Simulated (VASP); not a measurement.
# Nd2CdC2 (P-3m1) in VASP: relaxation of cell and atoms with PBE

Aim: the relaxation of cell and atoms of Nd2CdC2 with PBE.

Everything below comes from runs of VASP 6.6.1. Logs are shortened: lines on timing, memory, paths and dates and some standing lists are left out, and cuts for length are marked.

**1. The cell of the first run**

It takes space group P-3m1 (No. 164, trigonal). Conventional cell: a = 4.161 Å, b = 4.161 Å, c = 8.116 Å, α = 90.00°, β = 90.00°, γ = 120.00°. Within 3.0 Å of Nd (site symmetry 3m) lie 1 Cd at 2.30 Å and 3 C at 2.42 Å. Within 3.0 Å of Cd (site symmetry -3m) lie 2 Nd at 2.30 Å. Within 3.2 Å of C (site symmetry 3m) lie 3 Nd at 2.42 Å and 3 Cd at 3.16 Å.

The cell was generated, and may not be a known phase.

**2. Relaxation of cell and atoms, PBE**

Input file INCAR:

```
SYSTEM = Nd2CdC2
ALGO = Normal
EDIFF = 1E-7
EDIFFG = -0.08
ENCUT = 600
GGA = PE
GGA_COMPAT = .False.
IBRION = 2
ISIF = 3
ISMEAR = 0
LASPH = .True.
LCHARG = .False.
LMAXMIX = 6
LREAL = .False.
LWAVE = .False.
NELM = 200
NELMIN = 4
NSW = 36
PREC = Accurate
SIGMA = 0.2
```

Input file KPOINTS:

```
k-points
0
Gamma
  5 5 2
  0 0 0
```

Input file POSCAR:

```
Nd2CdC2
1.0
    4.1612549200      0.0000000000      0.0000000000
   -2.0806274600      3.6037524800      0.0000000000
    0.0000000000      0.0000000000      8.1164586700
Nd Cd C
2 1 2
Direct
    0.0000000000      0.0000000000      0.2829372200
    0.0000000000      0.0000000000      0.7170627800
    0.0000000000      0.0000000000      0.0000000000
    0.3333333300      0.6666666700      0.7478919800
    0.6666666700      0.3333333300      0.2521080200
```

Potentials or basis: VASP PAW PBE potentials, release 64 (Nd_3, Cd, C), 4f in core.

Run with:

```bash
$ cat potpaw_PBE.64/Nd_3/POTCAR potpaw_PBE.64/Cd/POTCAR potpaw_PBE.64/C/POTCAR > POTCAR
$ mpirun -np 1 vasp_std > vasp.out
```

OUTCAR:

```text
SYSTEM = Nd2CdC2
   EDIFF = 1E-7
   EDIFFG = -0.08
   ENCUT = 600
   GGA = PE
   IBRION = 2
   ISIF = 3
   ISMEAR = 0
   LASPH = .True.
   LREAL = .False.
   NELM = 200
   NELMIN = 4
   NSW = 36
   PREC = Accurate

 ion  position               nearest neighbor table
   1  0.000  0.000  0.283-   3 2.30   5 2.42   5 2.42   5 2.42   2 3.52
   2  0.000  0.000  0.717-   3 2.30   4 2.42   4 2.42   4 2.42   1 3.52
   3  0.000  0.000  0.000-   1 2.30   2 2.30
   4  0.333  0.667  0.748-   2 2.42   2 2.42   2 2.42
   5  0.667  0.333  0.252-   1 2.42   1 2.42   1 2.42

  LATTYP: Found a hexagonal cell.
 ALAT       =     4.1612549200
 C/A-ratio  =     1.9504834061

  Lattice vectors:

 A1 = (   4.1612549200,   0.0000000000,   0.0000000000)
 A2 = (  -2.0806274600,   3.6037524800,   0.0000000000)
 A3 = (   0.0000000000,   0.0000000000,   8.1164586700)

Analysis of symmetry for initial positions (statically):
=====================================================================
 Subroutine PRICEL returns:
 Original cell was already a primitive cell.

 Routine SETGRP: Setting up the symmetry group for a
 hexagonal supercell.

 Subroutine GETGRP returns: Found 12 space group operations
 (whereof 12 operations were pure point group operations)
 out of a pool of 24 trial point group operations.

The static configuration has the point symmetry D_3d.

Analysis of symmetry for dynamics (positions and initial velocities):
=====================================================================
 Subroutine PRICEL returns:
 Original cell was already a primitive cell.

 Routine SETGRP: Setting up the symmetry group for a
 hexagonal supercell.

 Subroutine GETGRP returns: Found 12 space group operations
 (whereof 12 operations were pure point group operations)
 out of a pool of 24 trial point group operations.

The dynamic configuration has the point symmetry D_3d.

 Subroutine INISYM returns: Found 12 space group operations
 (whereof 12 operations are pure point group operations),
 and found     1 'primitive' translations

----------------------------------------------------------------------------------------

                                     Primitive cell

  volume of cell :     121.7155

  direct lattice vectors                    reciprocal lattice vectors
     4.161254920  0.000000000  0.000000000     0.240312122  0.138744268  0.000000000
    -2.080627460  3.603752480  0.000000000     0.000000000  0.277488536  0.000000000
     0.000000000  0.000000000  8.116458670     0.000000000  0.000000000  0.123206443

  length of vectors
     4.161254920  4.161254927  8.116458670     0.277488537  0.277488536  0.123206443

  position of ions in fractional coordinates (direct lattice)
     0.000000000  0.000000000  0.282937220
     0.000000000  0.000000000  0.717062780
     0.000000000  0.000000000  0.000000000
     0.333333330  0.666666670  0.747891980
     0.666666670  0.333333330  0.252108020

  ion indices of the primitive-cell ions
   primitive index   ion index
                 1           1
                 2           2
                 3           3
                 4           4
                 5           5

----------------------------------------------------------------------------------------

 KPOINTS: k-points

Automatic generation of k-mesh.
 Grid dimensions read from file:
 generate k-points for:    5    5    2

 Generating k-lattice:

  Cartesian coordinates                     Fractional coordinates (reciprocal lattice)
     0.048062424  0.027748854  0.000000000     0.200000000  0.000000000  0.000000000
     0.000000000  0.055497707  0.000000000     0.000000000  0.200000000  0.000000000
     0.000000000  0.000000000  0.061603221     0.000000000  0.000000000  0.500000000

  Length of vectors
     0.055497707  0.055497707  0.061603221

  Shift w.r.t. Gamma in fractional coordinates (k-lattice)
     0.000000000  0.000000000  0.000000000

 Subroutine IBZKPT returns following result:
 ===========================================

 Found     10 irreducible k-points:

 Following reciprocal coordinates:
            Coordinates               Weight
  0.000000  0.000000  0.000000      1.000000
  0.200000  0.000000  0.000000      6.000000
  0.400000  0.000000  0.000000      6.000000
  0.200000  0.200000  0.000000      6.000000
  0.400000  0.200000  0.000000      6.000000
  0.000000  0.000000  0.500000      1.000000
  0.200000  0.000000  0.500000      6.000000
  0.400000  0.000000  0.500000      6.000000
  0.200000  0.200000  0.500000      6.000000
  0.400000  0.200000  0.500000      6.000000
   k-points           NKPTS =     10   k-points in BZ     NKDIM =     10   number of bands    NBANDS=     25
   number of dos      NEDOS =    301   number of ions     NIONS =      5
   total plane-waves  NPLWV =  90720
   dimension x,y,z NGX =    36 NGY =   36 NGZ =   70
   dimension x,y,z NGXF=    72 NGYF=   72 NGZF=  140
   ions per type =               2   1   2
   NGX,Y,Z   is equivalent  to a cutoff of  14.38, 14.38, 14.34 a.u.
   NGXF,Y,Z  is equivalent  to a cutoff of  28.76, 28.76, 28.68 a.u.
 SYSTEM =  Nd2CdC2
   PREC   = accura    normal or accurate (medium, high low for compatibility)
   ISTART =      0    job   : 0-new  1-cont  2-samecut
   ICHARG =      2    charge: 1-file 2-atom 10-const
   ISPIN  =      1    spin polarized calculation?
   LNONCOLLINEAR =      F non collinear calculations
   LSORBIT =      F    spin-orbit coupling
   LASPH  =      T    aspherical Exc in radial PAW
   ENCUT  =  600.0 eV  44.10 Ry    6.64 a.u.   8.31  8.31 16.21*2*pi/ulx,y,z
   NELM   =    200;   NELMIN=  4; NELMDL= -5     # of ELM steps
   EDIFF  = 0.1E-06   stopping-criterion for ELM
   LREAL  =      F    real-space projection
   EDIFFG = -.8E-01   stopping-criterion for IOM
   NSW    =     36    number of steps for IOM
   IBRION =      2    ionic relax: 0-MD 1-quasi-New 2-CG
   NFREE  =      1    steps in history (QN), initial steepest desc. (CG)
   ISIF   =      3    stress and relaxation
   ISYM   =      2    0-nonsym 1-usesym 2-fastsym
   POTIM  = 0.5000    time-step for ionic-motion
   TEBEG  =    0.0;   TEEND  =   0.0 temperature during run
   PSTRESS=    0.0 pullay stress
   NELECT =      42.0000    total number of electrons
   NUPDOWN=      -1.0000    fix difference up-down
   EMIN   =  10.00;   EMAX   =-10.00  energy-range for DOS
   EFERMI =   0.00;   METHOD = LEGACY
   ISMEAR =     0;   SIGMA  =   0.20  broadening in eV -4-tet -1-fermi 0-gaus
   EFERMI_NEDOS =   21; number of points for ismear=-14 and -15
   IALGO  =     38    algorithm
   IMIX   =      4    mixing-type and parameters
     AMIX     =   0.40;   BMIX     =  1.00
     AMIX_MAG =   1.60;   BMIX_MAG =  1.00
  volume/ion in A,a.u.               =      24.34       164.28
  Fermi-wavevector in a.u.,A,eV,Ry     =   1.148266  2.169909 17.939494  1.318516
  Thomas-Fermi vector in A             =   2.284942
   LORBIT       =      0    0 simple, 1 ext, 2 COOP (PROOUT), +10 PAW based schemes
   GGA     = PE    functional components
   LHFCALC =     F    Hartree Fock is set to
   AEXX    =    0.0000 exact exchange contribution
   IVDW    =     0    specifies the selected vdW correction
   LEPSILON=     F    determine dielectric tensor
   LRPA    =     F    only Hartree local field effects (RPA)
 conjugate gradient relaxation of ions
 non-spin polarized calculation
 Gauss-broadening in eV      SIGMA  =   0.20
  energy-cutoff  :      600.00
  volume of cell :      121.72
 maximum number of plane-waves:      4088
 NGX is ok and might be reduce to    36

--------------------------------------- Ionic step        1  -------------------------------------------

 number of electron      42.0000005 magnetization

 Free energy of the ion-electron system (eV)
  ---------------------------------------------------
  ext. energy  EPLUGINS =         0.00000000
  ---------------------------------------------------
  free energy    TOTEN  =       -18.34122852 eV

  energy without entropy =      -18.23047032  energy(sigma->0) =      -18.28584942

------------------------ aborting loop because EDIFF is reached ----------------------------------------

  FORCE on cell =-STRESS in cart. coord.  units (eV):
  Direction    XX          YY          ZZ          XY          YZ          ZX
  --------------------------------------------------------------------------------------
  -------------------------------------------------------------------------------------
  Total       -3.3522318     -3.3522319     43.4006237     -0.0000000      0.0000000      0.0000000
  in kB      -44.1264278    -44.1264280    571.2953581     -0.0000000      0.0000000      0.0000000
  external PRESSURE =     161.0141674 kB  Pullay stress =       0.0000000 kB
[... 98 lines left out ...]
  FREE ENERGIE OF THE ION-ELECTRON SYSTEM (eV)
  ---------------------------------------------------
  free  energy   TOTEN  =       -23.3970665149 eV

  energy  without entropy=      -23.2574600950  energy(sigma->0) =      -23.32726330

 E-fermi :   2.7098     XC(G=0): -10.1089

 val. band max:        2.5559245584   @ k =   0.4000   0.0000   0.5000
 cond. band min:       2.7735561565   @ k =   0.4000   0.0000   0.0000
 fundamental gap:      0.2176315981
 Fermi energy:         2.7097978293

 k-point     1 :       0.0000    0.0000    0.0000
  band No.  band energies     occupation
      1     -34.1410      2.00000
      2     -34.0763      2.00000
      3     -16.0241      2.00000
      4     -15.3732      2.00000
      5     -14.9176      2.00000
      6     -14.9176      2.00000
[... 269 lines left out ...]
     24       4.9609      0.00000
     25       5.0801      0.00000

 E-fermi :   2.5842     XC(G=0): -10.0119

 val. band max:        2.4654777951   @ k =   0.4000   0.0000   0.5000
 cond. band min:       2.6603774239   @ k =   0.4000   0.0000   0.0000
 fundamental gap:      0.1948996288
 Fermi energy:         2.5842423071

 k-point     1 :       0.0000    0.0000    0.0000
  band No.  band energies     occupation
      1     -34.2727      2.00000
      2     -34.2224      2.00000
      3     -16.0830      2.00000
      4     -15.5345      2.00000
      5     -15.0631      2.00000
      6     -15.0631      2.00000
[... 269 lines left out ...]
     24       4.7895      0.00000
     25       4.9308      0.00000

[... ionic steps 4 to 25 ...]

--------------------------------------- Ionic step       26  -------------------------------------------

 number of electron      41.9999999 magnetization

------------------------ aborting loop because EDIFF is reached ----------------------------------------
[... 73 lines left out ...]
--------------------------------------- Ionic step       28  -------------------------------------------

 number of electron      42.0000000 magnetization

 Free energy of the ion-electron system (eV)
  ---------------------------------------------------
  ext. energy  EPLUGINS =         0.00000000
  ---------------------------------------------------
  free energy    TOTEN  =       -24.70263088 eV

  energy without entropy =      -24.63882099  energy(sigma->0) =      -24.67072593

 E-fermi :   2.3084     XC(G=0):  -9.7401

 val. band max:        2.2667803881   @ k =   0.2000   0.0000   0.0000
 cond. band min:       2.3544851939   @ k =   0.4000   0.0000   0.5000
 fundamental gap:      0.0877048058
 Fermi energy:         2.3083846606

 k-point     1 :       0.0000    0.0000    0.0000
  band No.  band energies     occupation
      1     -34.4709      2.00000
      2     -34.4634      2.00000
      3     -16.0647      2.00000
      4     -15.9055      2.00000
      5     -15.2437      2.00000
      6     -15.2437      2.00000
[... 301 lines left out ...]
  FREE ENERGIE OF THE ION-ELECTRON SYSTEM (eV)
  ---------------------------------------------------
  free  energy   TOTEN  =       -24.7026308774 eV

  energy  without entropy=      -24.6388209893  energy(sigma->0) =      -24.67072593

 reached required accuracy - stopping structural energy minimisation
```

It took 32 min on 1 thread of Intel Xeon Platinum 8175M at 2.50GHz (Skylake/Cascade Lake), shared host; peak memory 0.34 GiB.

Results:

| Quantity | Value |
| --- | --- |
| Free energy | -24.7026 eV |
| Relaxed volume | 22.83 Å³/atom |
| Relaxed cell | a = 3.637 Å, b = 3.637 Å, c = 9.966 Å, α = 90.00°, β = 90.00°, γ = 120.00° |
| Space group after relaxing (to 0.1 Å) | P-3m1 (No. 164) |
| Energy gained by relaxing | 1272.3 meV/atom |
| Ionic steps | 28 |
| Pressure after relaxing | 0.5 GPa |
| Largest force after relaxing | 0.074 eV/Å |
| Band gap on the k mesh | zero (bands 21 and 22 overlap by 0.67 eV) |

Forces in eV/Å, atoms in the order of the input:
```
Nd   0.000  0.000  0.016
Nd   0.000  0.000 -0.016
Cd   0.000  0.000  0.000
C    0.000  0.000  0.074
C    0.000  0.000 -0.074
```

Step by step:
| step | energy change (eV) | largest force (eV/Å) | pressure (GPa) | volume (Å³) |
| --- | --- | --- | --- | --- |
| 1 | 0.0000 | 8.9202 | 16.10 | 121.72 |
| 2 | -4.1457 | 1.9527 | -6.52 | 161.69 |
| 3 | -5.0558 | 0.4475 | -3.18 | 143.57 |
| 4 | -5.0581 | 0.4018 | -3.54 | 144.76 |
| 5 | -5.0587 | 0.4200 | -3.41 | 144.32 |
| 6 | -5.2497 | 1.1503 | 0.47 | 133.57 |
| 7 | -5.2498 | 1.1373 | 0.39 | 133.73 |
| 8 | -5.3819 | 1.1707 | 0.07 | 131.21 |
| 9 | -5.6626 | 0.7480 | -1.40 | 123.77 |
| 10 | -5.1655 | 2.6329 | -2.64 | 109.45 |
| 11 | -5.6889 | 1.1615 | -2.09 | 121.20 |
| 12 | -5.7604 | 1.1704 | -1.90 | 118.92 |
| 13 | -5.9420 | 1.1713 | -0.93 | 112.23 |
| 14 | -5.9642 | 1.1358 | 4.05 | 99.59 |
| 15 | -6.0279 | 1.1540 | 0.91 | 106.12 |
| 16 | -6.0315 | 1.1563 | 1.49 | 104.63 |
| 17 | -6.1180 | 0.8346 | 1.41 | 105.44 |
| 18 | -6.1689 | 0.2759 | 1.51 | 106.72 |
| 19 | -6.2091 | 0.3674 | 0.46 | 108.93 |
| 20 | -6.2533 | 0.6445 | -2.23 | 115.71 |
| 21 | -6.2805 | 0.5365 | -1.93 | 116.06 |
| 22 | -6.3305 | 0.1742 | -0.92 | 117.10 |
| 23 | -6.2811 | 0.7508 | 1.51 | 119.04 |
| 24 | -6.3371 | 0.3100 | -0.27 | 117.61 |
| 25 | -6.3371 | 0.2953 | -0.33 | 117.56 |
| 26 | -6.3416 | 0.2757 | -0.26 | 117.22 |
| 27 | -6.3525 | 0.2137 | -0.03 | 116.20 |
| 28 | -6.3614 | 0.0741 | 0.51 | 114.17 |

Final structure:
```cif
data_structure
_symmetry_space_group_name_H-M 'P 1'
_symmetry_Int_Tables_number 1
_cell_length_a 3.6372
_cell_length_b 3.6372
_cell_length_c 9.9655
_cell_angle_alpha 90.000
_cell_angle_beta 90.000
_cell_angle_gamma 120.000
_cell_volume 114.17
loop_
_atom_site_label
_atom_site_type_symbol
_atom_site_fract_x
_atom_site_fract_y
_atom_site_fract_z
_atom_site_occupancy
Nd1 Nd 0.00000 0.00000 0.29699 1
Nd2 Nd 0.00000 0.00000 0.70301 1
Cd1 Cd 0.00000 0.00000 0.00000 1
C1 C 0.33333 0.66667 0.82136 1
C2 C 0.66667 0.33333 0.17864 1
```

Levels at points of the mesh, in eV from the Fermi level:
```tsv
k point	band 17	band 18	band 19	band 20	band 21	band 22	band 23	band 24	band 25
(0.00, 0.00, 0.00)	-1.96	-1.24	-0.68	-0.68	-0.56	-0.56	2.30	3.43	3.78
(0.00, 0.00, 0.50)	-2.13	-1.11	-0.68	-0.68	-0.55	-0.55	1.85	4.00	4.18
```

Caveat: the k points lie up to 0.40 Å⁻¹ apart in the final cell, too coarse for converged energies and pressures of a metal; a cell axis changed by over 15 % at a fixed basis, so the end point is rough; spin-orbit coupling is left out, which moves the levels of the heavy elements; the 4f electrons are frozen in the core, so they carry no moment and show no levels; the relaxation stopped at a loose force limit of 0.08 eV/Å, so its end isn't a converged minimum.

The gap in the log of VASP goes by the Fermi energy; the results here count the filled bands.